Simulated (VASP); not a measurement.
A run of VASP 6.6.1:

File INCAR:

```
PREC = Accurate
ENCUT = 500
EDIFF = 1E-6
ISMEAR = -1
SIGMA = 0.02
LREAL = F
LASPH = T
NELM = 120
ALGO = Normal
ISIF = 2
LWAVE = F
LCHARG = F
GGA = PE
NBANDS = 21
GGA_COMPAT = F
```

The input KPOINTS:

```
regular mesh
0
Gamma
  5 5 5
```

POSCAR

```
GaBSb2
1.0
    2.0105223719      1.1607756326      6.6608454664
   -2.0105223719      1.1607756326      6.6608454664
    0.0000000000     -2.3215512653      6.6608454664
B Ga Sb
1 1 2
Direct
    0.9990298534     -0.0009701466     -0.0009701466
    0.4989202954      0.4989202954      0.4989202954
    0.3673575981      0.3673575981      0.3673575981
    0.8846922531      0.8846922531      0.8846922531
```

Potentials or basis: VASP PAW PBE potentials, release 64 (B, Ga_d, Sb).

The run is started by

```sh
$ cat potpaw_PBE.64/B/POTCAR potpaw_PBE.64/Ga_d/POTCAR potpaw_PBE.64/Sb/POTCAR > POTCAR
$ mpirun -np 1 vasp_std > vasp.out
```

Hardware: 1 thread of Intel(R) Xeon(R) Platinum 8488C (Sapphire Rapids) (shared host).

Estimate the wall time of this run.

It took 85 s on 1 thread of Intel(R) Xeon(R) Platinum 8488C (Sapphire Rapids), on a shared host, peak memory 0.39 GiB. Counts: scf iterations 14, k points 19.
